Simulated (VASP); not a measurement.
# MgGaC4N4 (P-43m) in VASP: a series of runs, part 2 of 2

VASP 6.6.1. The steps go on from the part before.

## Step 3: Single point, PBE, collinear spin, ferromagnetic start

INCAR

```
SYSTEM = MgGaC4N4
PREC = Accurate ; ENCUT = 520
EDIFF = 1E-7 ; ISMEAR = 0
SIGMA = 0.1 ; LREAL = .FALSE.
LASPH = .TRUE. ; NELM = 150
ALGO = Normal ; ISIF = 2
LWAVE = .FALSE. ; LCHARG = .FALSE.
ISPIN = 2 ; MAGMOM = 0 0 1 1 1 1 1 1 1 1
LORBIT = 11 ; GGA = PE
NBANDS = 40
```

KPOINTS

```
regular mesh
0
G
  4 4 4
  0 0 0
```

POSCAR

```
MgGaC4N4
1.0
    6.0330575200      0.0000000000      0.0000000000
    0.0000000000      6.0330575200      0.0000000000
    0.0000000000      0.0000000000      6.0330575200
Mg Ga C N
1 1 4 4
Direct
    0.0000000000      0.0000000000      0.0000000000
    0.5000000000      0.5000000000      0.5000000000
    0.2068536058      0.2068536058      0.2068536058
    0.2068536058      0.7931463942      0.7931463942
    0.7931463942      0.2068536058      0.7931463942
    0.7931463942      0.7931463942      0.2068536058
    0.3195619084      0.3195619084      0.3195619084
    0.3195619084      0.6804380916      0.6804380916
    0.6804380916      0.3195619084      0.6804380916
    0.6804380916      0.6804380916      0.3195619084
```

Potentials or basis: VASP PAW PBE potentials, release 64 (Mg, Ga_d, C, N).

Launch:

```
$ cat potpaw_PBE.64/Mg/POTCAR potpaw_PBE.64/Ga_d/POTCAR potpaw_PBE.64/C/POTCAR potpaw_PBE.64/N/POTCAR > POTCAR
$ mpirun -np 1 vasp_std > vasp.out
```

OUTCAR:

```text
SYSTEM = MgGaC4N4
   PREC = Accurate
   ENCUT = 520
   EDIFF = 1E-7
   ISMEAR = 0
   LREAL = .FALSE.
   LASPH = .TRUE.
   NELM = 150
   ISIF = 2
   ISPIN = 2
   LORBIT = 11
   GGA = PE

 ion  position               nearest neighbor table
   1  0.000  0.000  0.000-   3 2.16   4 2.16   5 2.16   6 2.16
   2  0.500  0.500  0.500-   7 1.89   8 1.89   9 1.89  10 1.89
   3  0.207  0.207  0.207-   7 1.18   1 2.16
   4  0.207  0.793  0.793-   8 1.18   1 2.16
   5  0.793  0.207  0.793-   9 1.18   1 2.16
   6  0.793  0.793  0.207-  10 1.18   1 2.16
   7  0.320  0.320  0.320-   3 1.18   2 1.89
   8  0.320  0.680  0.680-   4 1.18   2 1.89
   9  0.680  0.320  0.680-   5 1.18   2 1.89
  10  0.680  0.680  0.320-   6 1.18   2 1.89

  LATTYP: Found a simple cubic cell.
 ALAT       =     6.0330575200

  Lattice vectors:

 A1 = (   6.0330575200,   0.0000000000,   0.0000000000)
 A2 = (   0.0000000000,   6.0330575200,   0.0000000000)
 A3 = (   0.0000000000,   0.0000000000,   6.0330575200)

Analysis of symmetry for initial positions (statically):
=====================================================================
 Subroutine PRICEL returns:
 Original cell was already a primitive cell.

 Routine SETGRP: Setting up the symmetry group for a
 simple cubic supercell.

 Subroutine GETGRP returns: Found 24 space group operations
 (whereof 24 operations were pure point group operations)
 out of a pool of 48 trial point group operations.

The static configuration has the point symmetry T_d .

Analysis of symmetry for dynamics (positions and initial velocities):
=====================================================================
 Subroutine PRICEL returns:
 Original cell was already a primitive cell.

 Routine SETGRP: Setting up the symmetry group for a
 simple cubic supercell.

[... 583 lines left out ...]
      2     -18.9593      1.00000
      3     -18.9593      1.00000
      4     -18.9593      1.00000
      5     -16.1589      1.00000
      6     -16.1589      1.00000
[... 389 lines left out ...]
     36       5.4996      0.00000
     37       5.4996      0.00000
 [bands above 37 left out]

------------------------ aborting loop because EDIFF is reached ----------------------------------------

  FORCE on cell =-STRESS in cart. coord.  units (eV):
  Direction    XX          YY          ZZ          XY          YZ          ZX
  --------------------------------------------------------------------------------------
  -------------------------------------------------------------------------------------
  Total        0.6415349      0.6415349      0.6415349     -0.0000000     -0.0000000      0.0000000
  in kB        4.6807828      4.6807828      4.6807828     -0.0000000     -0.0000000      0.0000000
  external PRESSURE =       4.6807828 kB  Pullay stress =       0.0000000 kB

 VOLUME and BASIS-vectors are now :
 -----------------------------------------------------------------------------
  energy-cutoff  :      520.00
  volume of cell :      219.59
      direct lattice vectors                 reciprocal lattice vectors
     6.033057520  0.000000000  0.000000000     0.165753434  0.000000000  0.000000000
     0.000000000  6.033057520  0.000000000     0.000000000  0.165753434  0.000000000
     0.000000000  0.000000000  6.033057520     0.000000000  0.000000000  0.165753434

 POSITION                                       TOTAL-FORCE (eV/Angst)
 -----------------------------------------------------------------------------------
      0.00000      0.00000      0.00000         0.000000     -0.000000      0.000000
      3.01653      3.01653      3.01653         0.000000     -0.000000      0.000000
      1.24796      1.24796      1.24796        -0.201881     -0.201881     -0.201881
      1.24796      4.78510      4.78510        -0.201881      0.201881      0.201881
      4.78510      1.24796      4.78510         0.201881     -0.201881      0.201881
      4.78510      4.78510      1.24796         0.201881      0.201881     -0.201881
      1.92794      1.92794      1.92794         0.231364      0.231364      0.231364
      1.92794      4.10512      4.10512         0.231364     -0.231364     -0.231364
      4.10512      1.92794      4.10512        -0.231364      0.231364     -0.231364
      4.10512      4.10512      1.92794        -0.231364     -0.231364      0.231364
 -----------------------------------------------------------------------------------
    total drift:                               -0.000000     -0.000000      0.000000

  FREE ENERGIE OF THE ION-ELECTRON SYSTEM (eV)
  ---------------------------------------------------
  free  energy   TOTEN  =       -71.0901738107 eV

  energy  without entropy=      -71.0489364923  energy(sigma->0) =      -71.06955515

 total charge

# of ion       s       p       d       tot
------------------------------------------
    1        0.156   0.171   0.047   0.373
    2        0.693   0.895  10.219  11.807
    3        0.968   1.576   0.000   2.544
    4        0.968   1.576   0.000   2.544
    5        0.968   1.576   0.000   2.544
    6        0.968   1.576   0.000   2.544
    7        1.283   2.647   0.000   3.930
    8        1.283   2.647   0.000   3.930
    9        1.283   2.647   0.000   3.930
   10        1.283   2.647   0.000   3.930
--------------------------------------------------
tot          9.853  17.957  10.266  38.076

 magnetization (x)

# of ion       s       p       d       tot
------------------------------------------
    1       -0.001   0.004   0.003   0.007
    2        0.001   0.020   0.013   0.034
    3        0.003   0.041   0.000   0.043
    4        0.003   0.041   0.000   0.043
    5        0.003   0.041   0.000   0.043
    6        0.003   0.041   0.000   0.043
    7        0.002   0.013   0.000   0.015
    8        0.002   0.013   0.000   0.015
    9        0.002   0.013   0.000   0.015
   10        0.002   0.013   0.000   0.015
--------------------------------------------------
tot          0.017   0.239   0.017   0.273
```

Wall time 7 min (1 thread of Oxide Virtual Turin-like, shared host); peak memory 0.46 GiB.

Results:

```
Free energy                                           : -71.0902 eV
Pressure                                              : 0.5 GPa
Largest force                                         : 0.401 eV/Å
Net moment                                            : 0.67 μB per cell
Site moments                                          : Mg +0.01; Ga +0.03; C +0.04; N +0.01 μB
Valence electrons inside the program's atomic spheres : Mg 0.37; Ga 11.81; C 2.54; N 3.93
```

Forces on the atoms (eV/Å):
```
Mg   0.000  0.000  0.000
Ga   0.000  0.000  0.000
C   -0.202 -0.202 -0.202
C   -0.202  0.202  0.202
C    0.202 -0.202  0.202
C    0.202  0.202 -0.202
N    0.231  0.231  0.231
N    0.231 -0.231 -0.231
N   -0.231  0.231 -0.231
N   -0.231 -0.231  0.231
```

Caveat: a moment this small can come from the mesh or the smearing.
